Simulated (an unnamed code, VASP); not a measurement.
# CaMg2: VASP beside the unnamed code

The input INCAR:

```
PREC = Accurate ; ENCUT = 520
EDIFF = 1E-6 ; ISMEAR = -1
SIGMA = 0.1 ; LREAL = F
LASPH = T ; NELM = 60
ALGO = Normal ; ISIF = 2
LWAVE = F ; LCHARG = T
GGA = CA ; LELF = T
LVHAR = T ; NBANDS = 23
```

File KPOINTS:

```
Automatic mesh
0
Gamma
  4 4 4
```

POSCAR

```
CaMg2
1.0
    6.0045540000      0.0000000000      0.0000000000
   -3.0022770000      5.2000960000      0.0000000000
    0.0000000000      0.0000000000      5.5348020000
Ca Mg
2 4
Direct
    0.3333333333      0.6666666667      0.5000000000
    0.6714742702      0.3429485404      0.5000000000
    0.6915410000      0.0000000000      0.0000000000
    0.0000000000      0.6915410000      0.0000000000
    0.3084590000      0.3084590000      0.0000000000
    0.0000000000      0.0000000000      0.5000000000
```

Input for the unnamed code:

```yaml
crystal:
  lattice:
    - [6.004554, 0.0, 0.0]
    - [-3.002277, 5.200096, 0.0]
    - [0.0, 0.0, 5.534802]
  atoms:
    - { symbol: Ca, position: [0.3333333333333333, 0.6666666666666666, 0.5] }
    - { symbol: Ca, position: [0.6714742702186011, 0.3429485404372022, 0.5] }
    - { symbol: Mg, position: [0.691541, 0.0, 0.0] }
    - { symbol: Mg, position: [0.0, 0.691541, 0.0] }
    - { symbol: Mg, position: [0.308459, 0.308459, 0.0] }
    - { symbol: Mg, position: [0.0, 0.0, 0.5] }
accuracy: medium
kpoints:
  mp_grid:
    grid: [4, 4, 4]
hamiltonian:
  xc: lda
scf:
  mixing:
    algorithm: broyden
    beta: 0.3
  occupations:
    method: fermi_dirac
    width: 0.1
output:
  forces: true
```

Alike in both runs: task single point; functional LDA; k mesh 4 × 4 × 4; occupations fermi-dirac, width 0.1 eV; no spin polarisation.

|  | VASP | unnamed code |
| --- | --- | --- |
| version | VASP 6.6.1 | unnamed code |
| potentials or method | VASP PAW LDA potentials, release 64 (Ca_sv, Mg) | plane waves, PAW |
| plane-wave cutoff (eV) | 520 | 420 |
| valence electrons in the cell | 28 | 60 |

|  | VASP | unnamed code | unnamed code less VASP |
| --- | --- | --- | --- |
| rms of the force components (eV/Å) | 0.043 | 0.042 | -0.0006 |

LDA's correlation is that of Perdew and Zunger in VASP and of Perdew and Wang (1992) in the unnamed code. Atom by atom the forces differ by 0.001 eV/Å (rms over components). VASP's potentials hold 28 valence electrons a cell and the unnamed code's 60, so a difference there can come from the potentials and not from the codes.
